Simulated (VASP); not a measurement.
CoO, 2 atoms in the cell. It takes space group R-3m (No. 166, trigonal). The conventional cell has a = 3.011 Å, b = 3.011 Å, c = 7.320 Å, α = 90.00°, β = 90.00°, γ = 120.00°. Within 2.8 Å of Co (site symmetry -3m) lie 6 O at 2.12 Å. O (site symmetry -3m) has 6 Co at 2.12 Å within 2.8 Å. 

* Program: VASP 6.6.1
* Task: relaxation of cell and atoms
* Functional: PBE
* Potentials or basis: VASP PAW PBE potentials, release 64 (Co, O)
* Cutoff: 600 eV
* k mesh: 18 × 18 × 18
* Occupations: gaussian, width 0.1 eV
* Spin: no spin polarisation
* Dipole correction: no
* Further INCAR settings: ALGO = Normal; EDIFF = 1e-07; IBRION = 2; EDIFFG = -0.01; NSW = 80; ISIF = 3

Potentials or basis: VASP PAW PBE potentials, release 64 (Co, O).

Launch:

```bash
$ cat potpaw_PBE.64/Co/POTCAR potpaw_PBE.64/O/POTCAR > POTCAR
$ mpirun -np 1 vasp_std > vasp.out
```

Hardware: 1 thread of Oxide Virtual Turin-like Processor, with other jobs on the host.

Q: How long does it take, and how much memory?

A: Run time: 14 min on 1 thread of Oxide Virtual Turin-like Processor (shared host), peak memory 0.28 GiB. Counts: scf iterations 67, k points 580, ion steps 8.
